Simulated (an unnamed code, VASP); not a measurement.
## Two plane-wave programs on HfIn4SiO6

```xyz
12
Lattice="3.2302 -5.5777 -0.0247 3.2302 5.5777 -0.0247 -1.4907 0.0000 6.3203" Properties=species:S:1:pos:R:3 pbc="T T T"
Hf    0.6440    0.0000    0.0526
In    4.1040   -1.7301    0.0202
In    4.1040    1.7301    0.0202
In    1.7482   -1.8121    3.0400
In    1.7482    1.8121    3.0400
Si    4.8557    0.0000    2.7718
O     4.0293   -1.3765    2.3731
O     4.0293    1.3765    2.3731
O    -0.2525    0.0000    1.8631
O     5.2892    0.0000    4.3477
O     1.7422   -1.5806    0.4557
O     1.7422    1.5806    0.4557
```

Alike in both runs: functional RPBE; k mesh 5 × 5 × 4; occupations fermi-dirac, width 0.05 eV; no spin polarisation.

|  | VASP | unnamed code |
| --- | --- | --- |
| version | VASP 6.6.1 | unnamed code |
| potentials or method | VASP PAW PBE potentials, release 64 (Hf_pv, In_d, Si, O) | unnamed-code PAW |
| plane-wave cutoff (eV) | 520 | 420 |
| valence electrons in the cell | 102 | 118 |
| task | single point | band structure |

|  | VASP | unnamed code | unnamed code less VASP |
| --- | --- | --- | --- |
| gap on the k mesh at the Fermi level (eV) | 0.67 | 0.69 | +0.013 |
| least direct gap on the mesh (eV) | 0.93 | 0.94 | +0.012 |
| pressure (GPa) | 2.2 | 2.5 | +0.34 |
| traceless stress, the component that is largest in VASP (GPa) | -0.05 | -0.05 | -0.002 |
| rms of the force components (eV/Å) | 0.067 | 0.057 | -0.0104 |

VASP's potentials were made for PBE, not for RPBE. Atom by atom the forces differ by 0.044 eV/Å (rms over components). VASP's potentials hold 102 valence electrons a cell and the unnamed code's 118, so a difference there can come from the potentials and not from the codes.

Neither program's run includes spin-orbit coupling. Noted on the unnamed code's run: the k mesh misses the band edges, so the gap on the mesh is wider than the one along the path.

Run times:

- unnamed code: 23 s of wall time on 8 threads of an AMD EPYC 7R13 (Zen 3), started by `dft run input.yaml --threads 8 --pin off --max-ram 20480MiB --backend cpu --events-out ev --progress --plain --runs-dir out`.

Each time is that of a single run on a host shared with other jobs, which can slow it. A run may also have computed things that aren't shown. The unnamed code was a development build. These times show the scale of the cost.
